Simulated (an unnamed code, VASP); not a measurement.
## Ta2SN4: VASP beside the unnamed code

```xyz
7
Lattice="4.8253 -0.0005 0.0231 -0.5145 4.8012 -0.0254 -1.0813 -1.1770 5.5213" Properties=species:S:1:pos:R:3 pbc="T T T"
Ta    0.2728    3.1062    2.8973
Ta    3.0066    0.7802    2.9120
S     3.0671    2.8382    4.7406
N     4.1585    1.8533    1.8401
N    -0.6655   -0.6118    3.8564
N     1.8068   -0.3795    1.9969
N     1.7858    2.1071    3.8582
```

Change from the starting cell: the structure that the rattled cell fell into.

Alike in both runs: functional PBE; k mesh 6 × 6 × 6; occupations gaussian, width 0.02 eV; no spin polarisation.

The unnamed code relaxed the structure, and its values are those at the end. VASP's run is a single point on that final structure, the one shown.

```csv
,VASP,unnamed code
version,VASP 6.6.1,unnamed code
potentials or method,"VASP PAW PBE potentials, release 64 (Ta_sv_GW, S, N)","scalar-relativistic, plane waves, PAW"
plane-wave cutoff (eV),700,420
valence electrons in the cell,52,52
```

```tsv
	VASP	unnamed code	unnamed code less VASP
gap on the k mesh at the Fermi level (eV)	1.86	1.85	-0.009
least direct gap on the mesh (eV)	2.10	2.11	+0.001
pressure (GPa)	-0.1	0.0	+0.12
rms of the force components (eV/Å)	0.049	0.002	-0.0471
```

Neither program's run includes spin-orbit coupling.

Time and hardware:

|  | VASP | unnamed code |
| --- | --- | --- |
| wall time | not given | 12 min |
| run on | 1 core | 1 thread |
| processor | Intel Xeon Platinum 8275CL (Skylake/Cascade Lake) | Intel Xeon at 2.5 GHz (Skylake/Cascade Lake) |
| launch command | `mpirun -np 1 vasp_std > vasp.out` | `dft run input.yaml --threads 1 --pin off --max-ram 2560MiB --backend cpu --events-out ev --progress --plain --runs-dir out` |

Each time is that of a single run on a host shared with other jobs, which can slow it. The unnamed code's time covers its whole relaxation, of 8 steps. The unnamed code was a development build. These times show the scale of the cost.
